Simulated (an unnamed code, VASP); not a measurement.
# MgO2: VASP beside the unnamed code

File INCAR:

```
SYSTEM = MgO2
PREC     = Accurate       ! precision mode
ENCUT    = 520            ! plane-wave cutoff, eV
EDIFF    = 1E-7           ! SCF threshold, eV
ISMEAR   = 0              ! smearing method
SIGMA    = 0.05           ! smearing width, eV
LREAL    = .FALSE.        ! projectors in reciprocal space
LASPH    = .TRUE.         ! aspherical terms in the spheres
NELM     = 80             ! most SCF steps
ALGO     = Normal         ! electronic algorithm
ISIF     = 2              ! what is computed and relaxed
LWAVE    = .FALSE.        ! write WAVECAR
LCHARG   = .TRUE.         ! write CHGCAR
GGA      = PS             ! functional
LELF     = .TRUE.         ! ELF
LVHAR    = .TRUE.       
NBANDS   = 14             ! bands
```

Contents of KPOINTS:

```
regular mesh
0
G
  12 12 12
  0 0 0
```

File POSCAR:

```
MgO2
1.0
    1.6047610160      0.9265092046      3.5987982411
   -1.6047610160      0.9265092046      3.5987982411
    0.0000000000     -1.8530184092      3.5987982411
Mg O
1 2
Direct
    0.0000000000      0.0000000000      0.0000000000
    0.4287860000      0.4287860000      0.4287860000
    0.5712140000      0.5712140000      0.5712140000
```

Input for the unnamed code:

```yaml
crystal:
  lattice:
    - [1.604761016, 0.9265092046, 3.5987982411]
    - [-1.604761016, 0.9265092046, 3.5987982411]
    - [0.0, -1.8530184092, 3.5987982411]
  atoms:
    - { symbol: Mg, position: [0.0, 0.0, 0.0] }
    - { symbol: O, position: [0.428786, 0.428786, 0.428786] }
    - { symbol: O, position: [0.571214, 0.571214, 0.571214] }
basis:
  ecutwfc: 420
kpoints:
  mp_grid: { grid: [12, 12, 12] }
hamiltonian:
  xc: pbesol
scf:
  occupations: { method: gaussian, width: 0.05 }
output:
  forces: true
  stress: true
  eigenvalues: true
```

Change from the starting cell: strain +0.000 along x and y, +0.030 along z, atoms carried along.

Alike in both runs: task single point; functional PBEsol; k mesh 12 × 12 × 12; occupations gaussian, width 0.05 eV; no spin polarisation.

```csv
,VASP,unnamed code
version,VASP 6.6.1,unnamed code
potentials or method,"VASP PAW PBE potentials, release 64 (Mg, O)","scalar-relativistic, plane waves, PAW"
plane-wave cutoff (eV),520,420
valence electrons in the cell,14,22
```

The unnamed code gave:

```
gap on the k mesh at the Fermi level (eV)                     : 1.65
least direct gap on the mesh (eV)                             : 1.65
pressure (GPa)                                                : -9.4
traceless stress, the component that is largest in VASP (GPa) : -10.57
rms of the force components (eV/Å)                            : 0.437
```

Q: Estimate VASP's values.

A: gap on the k mesh at the Fermi level (eV): 1.63; least direct gap on the mesh (eV): 1.63; pressure (GPa): -9.7; traceless stress, the component that is largest in VASP (GPa): -9.81; rms of the force components (eV/Å): 0.373.

VASP's potentials were made for PBE, not for PBEsol. Atom by atom the forces differ by 0.064 eV/Å (rms over components). VASP's potentials hold 14 valence electrons a cell and the unnamed code's 22, so a difference there can come from the potentials and not from the codes.

Time and hardware:

- unnamed code: 4.7 s of wall time on 1 thread of an Arm Neoverse V2, started by `dft run input.yaml --threads 1 --pin off --max-ram 2560MiB --backend cpu --events-out ev --progress --plain --runs-dir out`.

Each time is that of a single run on a host shared with other jobs, which can slow it. A run may also have computed things that aren't shown. The unnamed code was a development build.
